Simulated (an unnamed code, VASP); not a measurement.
**Two plane-wave programs on Sc4AlAs**

```
Sc Al As
1.0
     0.00000    3.82462    3.82462
     3.82462    0.00000    3.82462
     3.82462    3.82462    0.00000
Sc Al As
4 1 1
Direct
  0.87913 0.37362 0.37362
  0.37362 0.37362 0.37362
  0.37362 0.87913 0.37362
  0.37362 0.37362 0.87913
  0.75000 0.75000 0.75000
  0.00000 0.00000 0.00000
```

Change from the starting cell: species swapped into the Be4AlNi type (F-43m, No. 216).

Alike in both runs: task relaxation of cell and atoms; functional PBE; k mesh 4 × 4 × 4; occupations gaussian, width 0.1 eV; no spin polarisation.

|  | VASP | unnamed code |
| --- | --- | --- |
| version | VASP 6.6.1 | unnamed code |
| potentials or method | VASP PAW PBE potentials, release 64 (Sc_sv, Al, As), cutoff 600 eV | scalar-relativistic, plane waves, PAW |
| valence electrons in the cell | 52 | 62 |

```csv
,VASP,unnamed code,unnamed code less VASP
"gap on the k mesh at the Fermi level, each at its own relaxed structure (eV)",none,none,-
relaxed volume (Å³/atom),22.12,21.91,-0.215
relaxed cell length with the largest relative difference (Å),5.726,5.707,-0.0186
```

A gap of «none» marks a metal or a gap that the smearing closes. VASP's potentials hold 52 valence electrons a cell and the unnamed code's 62, so a difference there can come from the potentials and not from the codes.

Noted on VASP's run: the volume moved by over 15 %.

How long it took:

|  | VASP | unnamed code |
| --- | --- | --- |
| wall time | not given | 28 s |
| run on | 1 core | 1 thread |
| processor | Intel Xeon 6975P-C (Granite Rapids) | AMD EPYC (Zen 3) |
| launch command | `mpirun -np 1 vasp_std > vasp.out` | `dft run input.yaml --threads 1 --pin off --max-ram 2560MiB --backend cpu --events-out ev --progress --plain --runs-dir out` |

Each run was timed once on a host shared with other jobs, which can slow it. The unnamed code's time covers its whole relaxation, of 4 steps. The unnamed code was a development build. These times show the scale of the cost.
